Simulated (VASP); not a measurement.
GaP, 4 atoms in the cell. The cell holds a slab with vacuum, 4 atoms: a = 3.881 Å, b = 3.881 Å, c = 18.294 Å, α = 90.00°, β = 90.00°, γ = 120.00°. 

```yaml
Program: VASP 6.6.1
Task: single point
Functional: PBE
Dispersion: D3(BJ)
Potentials_or_basis: VASP PAW PBE potentials, release 64 (Ga_d, P)
Cutoff: 400 eV
k_mesh: 9 × 9 × 1
Occupations: gaussian, width 0.05 eV
Spin: no spin polarisation
Dipole_correction: yes
Further_INCAR_settings: ALGO = Normal; EDIFF = 1e-06; NBANDS = 26; NELMDL = -8
```

Potentials or basis: VASP PAW PBE potentials, release 64 (Ga_d, P).

Command:

```bash
$ cat potpaw_PBE.64/Ga_d/POTCAR potpaw_PBE.64/P/POTCAR > POTCAR
$ mpirun -np 1 vasp_std > vasp.out
```

Hardware: 1 thread of AMD EPYC 7R43 64-Core Processor (Zen 3), on a shared host.

**Question.** How long does it take, and how much memory?

**Answer.** Wall time 87 s on 1 thread of AMD EPYC 7R43 64-Core Processor (Zen 3), with other jobs on the host, peak memory 0.27 GiB. Counts: scf iterations 24, k points 12.
